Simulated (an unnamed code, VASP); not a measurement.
Ti: VASP beside the unnamed code

```
Ti
1.0
    -1.64100    1.64100   -1.64100
    -1.64100   -1.64100    1.64100
     0.00000    6.45793    6.45793
Ti
4
Direct
  0.00000 0.00000 0.88937
  0.50000 0.50000 0.12705
  0.00000 0.00000 0.38116
  0.50000 0.50000 0.63527
```

Alike in both runs: task single point; functional PBEsol; k mesh 17 × 17 × 5; occupations gaussian, width 0.15 eV; no spin polarisation.

```csv
,VASP,unnamed code
version,VASP 6.6.1,unnamed code
potentials or method,"VASP PAW PBE potentials, release 64 (Ti_sv)","scalar-relativistic, plane waves, PAW"
plane-wave cutoff (eV),520,420
valence electrons in the cell,48,48
```

|  | VASP | unnamed code | unnamed code less VASP |
| --- | --- | --- | --- |
| gap on the k mesh at the Fermi level (eV) | none | none | - |
| pressure (GPa) | -5.3 | -5.0 | +0.24 |
| traceless stress, the component that is largest in VASP (GPa) | 0.67 | 0.68 | +0.003 |
| rms of the force components (eV/Å) | 0.112 | 0.113 | +0.0005 |

VASP's potentials were made for PBE, not for PBEsol. Atom by atom the forces differ by 0.001 eV/Å (rms over components). A gap of «none» marks a metal or a gap that the smearing closes.

Run times:

|  | VASP | unnamed code |
| --- | --- | --- |
| wall time | not given | 15 s |
| run on | 1 core | 2 threads |
| processor | Intel Xeon 6975P-C (Granite Rapids) | Arm Neoverse V1 |
| launch command | `mpirun -np 1 vasp_std > vasp.out` | `dft run input.yaml --threads 2 --pin off --max-ram 5120MiB --backend cpu --events-out ev --progress --plain --runs-dir out` |

Each time is that of a single run on a host shared with other jobs, which can slow it. A time includes anything else that the run computed. The unnamed code was a development build. These times show the scale of the cost.
